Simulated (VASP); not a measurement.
Input of a VASP 6.6.1 run:

INCAR

```
SYSTEM = Hf
PREC     = Accurate       ! precision mode
ENCUT    = 400            ! plane-wave cutoff, eV
EDIFF    = 1E-8           ! SCF threshold, eV
ISMEAR   = -1             ! smearing method
SIGMA    = 0.05           ! smearing width, eV
LREAL    = .FALSE.        ! projectors in reciprocal space
LASPH    = .TRUE.         ! aspherical terms in the spheres
NELM     = 120            ! most SCF steps
ALGO     = Normal         ! electronic algorithm
ISIF     = 2              ! what is computed and relaxed
LWAVE    = .FALSE.        ! write WAVECAR
LCHARG   = .FALSE.        ! write CHGCAR
GGA      = PS             ! functional
LEFG     = .TRUE.       
NBANDS   = 17             ! bands
GGA_COMPAT= .FALSE.
```

File KPOINTS:

```
Automatic mesh
0
G
  12 12 7
  0 0 0
```

POSCAR

```
Hf
1.0
    3.1967000000      0.0000000000      0.0000000000
   -1.5983500000      2.7684234083      0.0000000000
    0.0000000000      0.0000000000      5.0578000000
Hf
2
Direct
    0.3333333333      0.6666666667      0.2500000000
    0.6666666667      0.3333333333      0.7500000000
```

Potentials or basis: VASP PAW PBE potentials, release 64 (Hf_pv).

Command:

```console
$ cat potpaw_PBE.64/Hf_pv/POTCAR > POTCAR
$ mpirun -np 1 vasp_std > vasp.out
```

Task: What does it give for the pressure?

Result: -4.2 GPa.

Task: Estimate the band gap on the k mesh.

Result: Zero (bands 10 and 11 overlap by 1.47 eV).

Stress tensor (GPa, compression positive):
```
-4.10  0.00  0.00
 0.00 -4.10  0.00
 0.00  0.00 -4.31
```

Caveat: the cell stands under tension; without QUAD_EFG the Cq values of the log hold for a quadrupole moment of 1 mb, not for the nuclei; the PAW data sets were made with another functional, which shifts forces and pressure a little; spin-orbit coupling is left out, which moves the levels of the heavy elements.

Timing: the VASP run behind this (2 atoms in its input) needed 33 s of wall time on one MPI rank of Intel Xeon (Emerald Rapids). The host was shared, so the time is rough.
